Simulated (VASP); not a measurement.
Here is a VASP 6.6.1 calculation.

INCAR

```
PREC = Accurate ; ENCUT = 600
EDIFF = 1E-6 ; ISMEAR = 0
SIGMA = 0.01 ; LREAL = F
LASPH = T ; NELM = 120
ALGO = Normal ; ISIF = 2
LWAVE = F ; LCHARG = F
GGA = PE ; NBANDS = 15
GGA_COMPAT = F
```

KPOINTS

```
regular mesh
0
Gamma
  6 6 6
```

File POSCAR:

```
KF
1.0
    0.0000000000      2.6549420522      2.6549420522
    2.6549420522      0.0000000000      2.6549420522
    2.6549420522      2.6549420522      0.0000000000
K F
1 1
Direct
    0.0000000000      0.0000000000      0.0000000000
    0.5000000000      0.5000000000      0.5000000000
```

Potentials or basis: VASP PAW PBE potentials, release 64 (K_sv, F).

The run is started by

```sh
$ cat potpaw_PBE.64/K_sv/POTCAR potpaw_PBE.64/F/POTCAR > POTCAR
$ mpirun -np 1 vasp_std > vasp.out
```

Q: Estimate the pressure.

A: 2.1 GPa.

Q: Estimate the band gap on the k mesh.

A: 6.27 eV.

Run time: the PBE single point behind this (2 atoms in its input) needed 9.3 s on one MPI rank of Intel Xeon 8481C. The host was shared with other jobs.
